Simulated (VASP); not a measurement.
# InAg3C (Pm-3m) in VASP: single point with r2SCAN

Aim: the single point of InAg3C with r2SCAN.

All numbers are computed with VASP 6.6.1; they aren't measurements. Logs are shortened: lines on timing, memory, paths and dates and some standing lists are left out, and cuts for length are marked.

## (1) The cell of the first run

The structure is cubic, space group Pm-3m (No. 221). The conventional cell has a = 4.376 Å, b = 4.376 Å, c = 4.376 Å, α = 90.00°, β = 90.00°, γ = 90.00°. C (site symmetry m-3m) has 12 Ag at 3.09 Å and 8 In at 3.79 Å within 4.1 Å. In (site symmetry m-3m) has 6 Ag at 2.19 Å within 2.9 Å. Within 2.9 Å of Ag (site symmetry 4/mmm) lie 2 In at 2.19 Å.

## (2) Single point, r2SCAN

Contents of POSCAR:

```
InAg3C
1.0
    4.3757750000      0.0000000000      0.0000000000
    0.0000000000      4.3757750000      0.0000000000
    0.0000000000      0.0000000000      4.3757750000
C In Ag
1 1 3
Direct
    0.0000000000      0.0000000000      0.0000000000
    0.5000000000      0.5000000000      0.5000000000
    0.0000000000      0.5000000000      0.5000000000
    0.5000000000      0.0000000000      0.5000000000
    0.5000000000      0.5000000000      0.0000000000
```

Contents of INCAR.step1:

```
  ALGO = Normal
  EDIFF = 1E-5
  ENCUT = 660
  GGA = PE
  GGA_COMPAT = False
  ISMEAR = -1
  LASPH = True
  LCHARG = False
  LREAL = False
  LWAVE = True
  NBANDS = 33
  NELM = 120
  PREC = Accurate
  SIGMA = 0.1
```

Contents of INCAR.step2:

```
  ALGO = Normal
  EDIFF = 1E-6
  ENCUT = 660
  GGA_COMPAT = False
  ISIF = 2
  ISMEAR = -1
  ISTART = 1
  LASPH = True
  LCHARG = False
  LMIXTAU = True
  LREAL = False
  LWAVE = False
  METAGGA = R2SCAN
  NBANDS = 33
  NELM = 120
  PREC = Accurate
  SIGMA = 0.1
```

Contents of KPOINTS:

```
k-points
0
Gamma
  8 8 8
```

Potentials or basis: VASP PAW PBE potentials, release 64 (C, In_d, Ag).

Started as:

```console
cat potpaw_PBE.64/C/POTCAR potpaw_PBE.64/In_d/POTCAR potpaw_PBE.64/Ag/POTCAR > POTCAR
cp INCAR.step1 INCAR
mpirun -np 1 vasp_std > vasp.out
cp INCAR.step2 INCAR
mpirun -np 1 vasp_std > vasp.out
```

OUTCAR:

```text
EDIFF = 1E-6
   ENCUT = 660
   ISIF = 2
   ISMEAR = -1
   ISTART = 1
   LASPH = True
   LREAL = False
   METAGGA = R2SCAN
   NELM = 120
   PREC = Accurate

 ion  position               nearest neighbor table
   1  0.000  0.000  0.000-
   2  0.500  0.500  0.500-   3 2.19   4 2.19   5 2.19   5 2.19   4 2.19   3 2.19
   3  0.000  0.500  0.500-   2 2.19   2 2.19   5 3.09   5 3.09   4 3.09   4 3.09   4 3.09   5 3.09
                             5 3.09   4 3.09
   4  0.500  0.000  0.500-   2 2.19   2 2.19   5 3.09   5 3.09   3 3.09   3 3.09   5 3.09   5 3.09
                             3 3.09   3 3.09
   5  0.500  0.500  0.000-   2 2.19   2 2.19   4 3.09   3 3.09   3 3.09   4 3.09   4 3.09   4 3.09
                             3 3.09   3 3.09

  LATTYP: Found a simple cubic cell.
 ALAT       =     4.3757750000

  Lattice vectors:

 A1 = (   4.3757750000,   0.0000000000,   0.0000000000)
 A2 = (   0.0000000000,   4.3757750000,   0.0000000000)
 A3 = (   0.0000000000,   0.0000000000,   4.3757750000)

Analysis of symmetry for initial positions (statically):
=====================================================================
 Subroutine PRICEL returns:
 Original cell was already a primitive cell.

 Routine SETGRP: Setting up the symmetry group for a
 simple cubic supercell.

 Subroutine GETGRP returns: Found 48 space group operations
 (whereof 48 operations were pure point group operations)
 out of a pool of 48 trial point group operations.

The static configuration has the point symmetry O_h .

Analysis of symmetry for dynamics (positions and initial velocities):
=====================================================================
 Subroutine PRICEL returns:
 Original cell was already a primitive cell.

 Routine SETGRP: Setting up the symmetry group for a
 simple cubic supercell.

 Subroutine GETGRP returns: Found 48 space group operations
 (whereof 48 operations were pure point group operations)
 out of a pool of 48 trial point group operations.

The dynamic configuration has the point symmetry O_h .

 Subroutine INISYM returns: Found 48 space group operations
 (whereof 48 operations are pure point group operations),
 and found     1 'primitive' translations

----------------------------------------------------------------------------------------

                                     Primitive cell
[... 96 lines left out ...]
   NELM   =    120;   NELMIN=  2; NELMDL=  0     # of ELM steps
   EDIFF  = 0.1E-05   stopping-criterion for ELM
   LREAL  =      F    real-space projection
   EDIFFG = 0.1E-04   stopping-criterion for IOM
   NSW    =      0    number of steps for IOM
   IBRION =     -1    ionic relax: 0-MD 1-quasi-New 2-CG
   NFREE  =      0    steps in history (QN), initial steepest desc. (CG)
   ISIF   =      2    stress and relaxation
   ISYM   =      2    0-nonsym 1-usesym 2-fastsym
   POTIM  = 0.5000    time-step for ionic-motion
   TEBEG  =    0.0;   TEEND  =   0.0 temperature during run
   PSTRESS=    0.0 pullay stress
   NELECT =      50.0000    total number of electrons
   NUPDOWN=      -1.0000    fix difference up-down
   EMIN   =  10.00;   EMAX   =-10.00  energy-range for DOS
   EFERMI =   0.00;   METHOD = LEGACY
   ISMEAR =    -1;   SIGMA  =   0.10  broadening in eV -4-tet -1-fermi 0-gaus
   EFERMI_NEDOS =   21; number of points for ismear=-14 and -15
   IALGO  =     38    algorithm
   IMIX   =      4    mixing-type and parameters
     AMIX     =   0.40;   BMIX     =  1.00
     AMIX_MAG =   1.60;   BMIX_MAG =  1.00
  volume/ion in A,a.u.               =      16.76       113.08
  Fermi-wavevector in a.u.,A,eV,Ry     =   1.378298  2.604606 25.847068  1.899706
  Thomas-Fermi vector in A             =   2.503373
   LORBIT       =      0    0 simple, 1 ext, 2 COOP (PROOUT), +10 PAW based schemes
   METAGGA = R2SCAN    functional components
   LHFCALC =     F    Hartree Fock is set to
   AEXX    =    0.0000 exact exchange contribution
   IVDW    =     0    specifies the selected vdW correction
   LEPSILON=     F    determine dielectric tensor
   LRPA    =     F    only Hartree local field effects (RPA)
 non-spin polarized calculation
  energy-cutoff  :      660.00
  volume of cell :       83.78
 maximum number of plane-waves:      3242
 NGX is ok and might be reduce to    40

 number of electron      49.9999993 magnetization

 Free energy of the ion-electron system (eV)
  ---------------------------------------------------
  ext. energy  EPLUGINS =         0.00000000
  ---------------------------------------------------
  free energy    TOTEN  =       -80.37817610 eV

  energy without entropy =      -80.33005110  energy(sigma->0) =      -80.35411360

 E-fermi :   8.2167     XC(G=0): -12.2623

 val. band max:        8.2016530776   @ k =   0.5000   0.1250   0.0000
 cond. band min:       8.2198569523   @ k =   0.5000   0.2500   0.2500
 fundamental gap:      0.0182038747
 Fermi energy:         8.2166971062

 k-point     1 :       0.0000    0.0000    0.0000
  band No.  band energies     occupation
      1      -9.8921      2.00000
      2      -9.8921      2.00000
      3      -9.0837      2.00000
      4      -9.0837      2.00000
      5      -9.0837      2.00000
      6      -3.9355      2.00000
[... 853 lines left out ...]
     32      15.7586      0.00000
     33      18.2217      0.00000

 [... further k-points ...]

------------------------ aborting loop because EDIFF is reached ----------------------------------------

  FORCE on cell =-STRESS in cart. coord.  units (eV):
  Direction    XX          YY          ZZ          XY          YZ          ZX
  --------------------------------------------------------------------------------------
  -------------------------------------------------------------------------------------
  Total       31.5358214     31.5358214     31.5358214     -0.0000000     -0.0000000      0.0000000
  in kB      603.0450839    603.0450839    603.0450839     -0.0000000     -0.0000000      0.0000000
  external PRESSURE =     603.0450839 kB  Pullay stress =       0.0000000 kB

 VOLUME and BASIS-vectors are now :
 -----------------------------------------------------------------------------
  energy-cutoff  :      660.00
  volume of cell :       83.78
      direct lattice vectors                 reciprocal lattice vectors
     4.375775000  0.000000000  0.000000000     0.228530946  0.000000000  0.000000000
     0.000000000  4.375775000  0.000000000     0.000000000  0.228530946  0.000000000
     0.000000000  0.000000000  4.375775000     0.000000000  0.000000000  0.228530946

 POSITION                                       TOTAL-FORCE (eV/Angst)
 -----------------------------------------------------------------------------------
      0.00000      0.00000      0.00000         0.000000      0.000000      0.000000
      2.18789      2.18789      2.18789         0.000000      0.000000      0.000000
      0.00000      2.18789      2.18789         0.000000      0.000000      0.000000
      2.18789      0.00000      2.18789         0.000000      0.000000      0.000000
      2.18789      2.18789      0.00000         0.000000      0.000000      0.000000
 -----------------------------------------------------------------------------------
    total drift:                               -0.000000     -0.000000     -0.000000

  FREE ENERGIE OF THE ION-ELECTRON SYSTEM (eV)
  ---------------------------------------------------
  free  energy   TOTEN  =       -80.3781760978 eV

  energy  without entropy=      -80.3300510987  energy(sigma->0) =      -80.35411360
```

OUTCAR.step1:

```text
EDIFF = 1E-5
   ENCUT = 660
   GGA = PE
   ISMEAR = -1
   LASPH = True
   LREAL = False
[... 1098 lines left out ...]
      0.00000      2.18789      2.18789         0.000000      0.000000      0.000000
      2.18789      0.00000      2.18789         0.000000      0.000000      0.000000
      2.18789      2.18789      0.00000         0.000000      0.000000      0.000000
 -----------------------------------------------------------------------------------
    total drift:                               -0.000000     -0.000000     -0.000000

  FREE ENERGIE OF THE ION-ELECTRON SYSTEM (eV)
  ---------------------------------------------------
  free  energy   TOTEN  =        -3.6385398091 eV

  energy  without entropy=       -3.5867804348  energy(sigma->0) =       -3.61266012
```

OSZICAR.step1:

```text
N       E                     dE             d eps       ncg     rms          rms(c)
DAV:   1     0.490354185122E+03    0.49035E+03   -0.28570E+04  2318   0.215E+03
DAV:   2     0.323694493965E+02   -0.45798E+03   -0.43483E+03  2350   0.488E+02
DAV:   3    -0.411809373369E+01   -0.36488E+02   -0.35113E+02  2675   0.133E+02
DAV:   4    -0.539016418851E+01   -0.12721E+01   -0.12558E+01  2479   0.225E+01
DAV:   5    -0.542362245011E+01   -0.33458E-01   -0.33449E-01  3113   0.417E+00    0.182E+01
DAV:   6    -0.475285819489E+01    0.67076E+00   -0.11309E+01  2831   0.233E+01    0.158E+01
DAV:   7    -0.373456470942E+01    0.10183E+01   -0.39626E+00  2667   0.718E+00    0.883E+00
DAV:   8    -0.364717994636E+01    0.87385E-01   -0.30113E-01  2504   0.477E+00    0.220E+00
DAV:   9    -0.363910994044E+01    0.80700E-02   -0.21117E-02  3106   0.692E-01    0.939E-01
DAV:  10    -0.363897061577E+01    0.13932E-03   -0.59446E-03  2705   0.586E-01    0.294E-01
DAV:  11    -0.363858682667E+01    0.38379E-03   -0.20102E-03  3032   0.180E-01    0.492E-02
DAV:  12    -0.363853975260E+01    0.47074E-04   -0.21893E-04  2565   0.125E-01    0.125E-02
DAV:  13    -0.363853980906E+01   -0.56459E-07   -0.18719E-05  1918   0.222E-02
   1 F= -.36385398E+01 E0= -.36126601E+01  d E =-.517594E-01
```

It took 14 min on 1 thread of Intel Xeon 8259CL, shared host; peak memory 0.34 GiB.

What came out:

- Free energy: -80.3782 eV
- Pressure: 60.3 GPa
- Band gap on the k mesh: zero (bands 25 and 26 overlap by 0.72 eV)

Levels at points of the mesh, in eV from the Fermi level:
| k point | band 23 | band 24 | band 25 | band 26 | band 27 | band 28 |
| --- | --- | --- | --- | --- | --- | --- |
| (0.00, 0.00, 0.00) | -2.17 | -2.17 | -2.17 | 1.30 | 1.30 | 1.30 |
| (0.50, 0.00, 0.00) | -2.86 | -0.14 | -0.14 | 0.86 | 0.94 | 0.94 |
| (0.50, 0.50, 0.00) | -3.18 | -3.18 | 0.37 | 1.86 | 1.86 | 2.24 |
| (0.50, 0.50, 0.50) | -2.24 | -2.24 | -2.24 | -0.35 | -0.35 | -0.35 |

Caveat: the cell stands under pressure; the PAW data sets were made with another functional, which shifts forces and pressure a little; spin-orbit coupling is left out, which moves the levels of the heavy elements.
